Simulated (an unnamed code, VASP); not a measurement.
## Fe: VASP beside the unnamed code

```
CELL_PARAMETERS angstrom
0.00000 1.79550 1.79550
1.79550 0.00000 1.79550
3.59100 3.59100 0.00000
ATOMIC_POSITIONS crystal
Fe 0.00000 0.00000 0.00000
Fe 0.00000 0.00000 0.50000
```

Alike in both runs: task single point; functional PBE; k mesh 14 × 14 × 7; occupations fermi-dirac, width 0.1 eV; collinear spin.

|  | VASP | unnamed code |
| --- | --- | --- |
| version | VASP 6.6.1 | unnamed code |
| potentials or method | VASP PAW PBE potentials, release 64 (Fe) | PAW, plane waves, scalar-relativistic |
| plane-wave cutoff (eV) | 520 | 420 |
| valence electrons in the cell | 16 | 32 |

VASP gave:

| Item | Value |
| --- | --- |
| pressure (GPa) | 4.9 |
| net moment per atom (μB) | 2.44 |
| size of the moment on the site where the two differ most (μB) | 2.43 |

Q: Which values does the unnamed code return?

A: Pressure (GPa): 4.3; net moment per atom (μB): 2.41; size of the moment on the site where the two differ most (μB): 2.45.

Site moments also hang on the region over which each program counts them. VASP's potentials hold 16 valence electrons a cell and the unnamed code's 32, so a difference there can come from the potentials and not from the codes.
